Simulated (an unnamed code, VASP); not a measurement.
# Rb2ZnRhC6N6 in VASP and in the unnamed code

```
CELL_PARAMETERS angstrom
0.00000 5.09450 5.09450
5.09450 0.00000 5.09450
5.09450 5.09450 0.00000
ATOMIC_POSITIONS crystal
Rb 0.25000 0.25000 0.25000
Rb 0.75000 0.75000 0.75000
Zn 0.00000 0.00000 0.00000
Rh 0.50000 0.50000 0.50000
C 0.81186 0.18814 0.18814
C 0.18814 0.81186 0.18814
C 0.18814 0.18814 0.81186
C 0.18814 0.81186 0.81186
C 0.81186 0.18814 0.81186
C 0.81186 0.81186 0.18814
N 0.69703 0.30297 0.30297
N 0.30297 0.69703 0.30297
N 0.30297 0.30297 0.69703
N 0.30297 0.69703 0.69703
N 0.69703 0.30297 0.69703
N 0.69703 0.69703 0.30297
```

Alike in both runs: task single point; functional PBE; k mesh 4 × 4 × 4; occupations gaussian, width 0.1 eV; collinear spin.

|  | VASP | unnamed code |
| --- | --- | --- |
| version | VASP 6.6.1 | unnamed code |
| potentials or method | VASP PAW PBE potentials, release 64 (Rb_sv, Zn, Rh_pv, C, N) | scalar-relativistic, plane waves, PAW |
| plane-wave cutoff (eV) | 520 | 420 |
| valence electrons in the cell | 99 | 101 |

|  | VASP | unnamed code | unnamed code less VASP |
| --- | --- | --- | --- |
| gap on the k mesh at the Fermi level (eV) | none | none | - |
| pressure (GPa) | 14.8 | 14.3 | -0.46 |
| rms of the force components (eV/Å) | 0.911 | 1.050 | +0.1391 |
| net moment per atom (μB) | 0.06 | 0.06 | 0.000 |
| size of the moment on the site where the two differ most (μB) | 0.72 | 0.65 | -0.077 |

Site moments also hang on the region over which each program counts them. Atom by atom the forces differ by 0.189 eV/Å (rms over components). A gap of «none» marks a metal or a gap that the smearing closes. With one functional, cell and mesh, what is left measures potentials, basis and numerics. VASP's potentials hold 99 valence electrons a cell and the unnamed code's 101, so a difference there can come from the potentials and not from the codes.

Noted on VASP's run: the standard files for N, O and F lose accuracy on very short bonds.

How long it took:

- unnamed code: 17 s of wall time on 1 thread of an Intel Xeon 6975P-C (Granite Rapids), started by `dft run input.yaml --threads 1 --pin off --max-ram 2560MiB --backend cpu --events-out ev --progress --plain --runs-dir out`.

Each time is that of a single run on a host shared with other jobs, which can slow it. A run may also have computed things that aren't shown. The unnamed code was a development build.
